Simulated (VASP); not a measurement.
Wanted: the native input for a VASP 6.6.1 run.

```
Task                   : single point
Functional             : r2SCAN
Potentials or basis    : VASP PAW PBE potentials, release 64 (Mn_pv)
Cutoff                 : 520 eV
k mesh                 : 16 × 16 × 16
Occupations            : fermi-dirac, width 0.1 eV
Spin                   : no spin polarisation
Dipole correction      : no
Further INCAR settings : ALGO = Normal; EDIFF = 1e-06; NBANDS = 12
```

Crystal: Mn.

```xyz
1
Lattice="2.2893 0.0000 0.0000 0.0000 2.2893 0.0000 0.0000 0.0000 2.2893" Properties=species:S:1:pos:R:3 pbc="T T T"
Mn    0.0000    0.0000    0.0000
```

This cell differs from its parent crystal: volume scaled by 1.04.

These files were run (other wordings do the same):

POSCAR

```
Mn
1.0
    2.2893271661      0.0000000000      0.0000000000
    0.0000000000      2.2893271661      0.0000000000
    0.0000000000      0.0000000000      2.2893271661
Mn
1
Direct
    0.0000000000      0.0000000000      0.0000000000
```

INCAR.step1

```
PREC = Accurate ; ENCUT = 520
ISMEAR = -1 ; SIGMA = 0.1
LREAL = False ; LASPH = True
NELM = 60 ; NBANDS = 12
GGA = PE ; ALGO = Normal
EDIFF = 1E-4 ; LWAVE = True
LCHARG = False
```

INCAR.step2

```
PREC = Accurate ; ENCUT = 520
EDIFF = 1E-6 ; ISMEAR = -1
SIGMA = 0.1 ; LREAL = False
LASPH = True ; NELM = 60
ALGO = Normal ; ISIF = 2
LWAVE = False ; LCHARG = False
METAGGA = R2SCAN ; LMIXTAU = True
NBANDS = 12 ; ISTART = 1
```

KPOINTS

```
regular mesh
0
Gamma
  16 16 16
```

Potentials or basis: VASP PAW PBE potentials, release 64 (Mn_pv).

Launch:

```sh
$ cat potpaw_PBE.64/Mn_pv/POTCAR > POTCAR
$ cp INCAR.step1 INCAR
$ mpirun -np 1 vasp_std > vasp.out
$ cp INCAR.step2 INCAR
$ mpirun -np 1 vasp_std > vasp.out
```

It gave:

The pressure is -7.8 GPa.

Caveat: the PAW data sets were made with another functional, which shifts forces and pressure a little; the run has no spin polarisation.

Run time: 52 s on 1 thread of Intel(R) Xeon(R) Platinum 8259CL CPU @ 2.50GHz (Skylake/Cascade Lake) (shared host), peak memory 0.13 GiB.
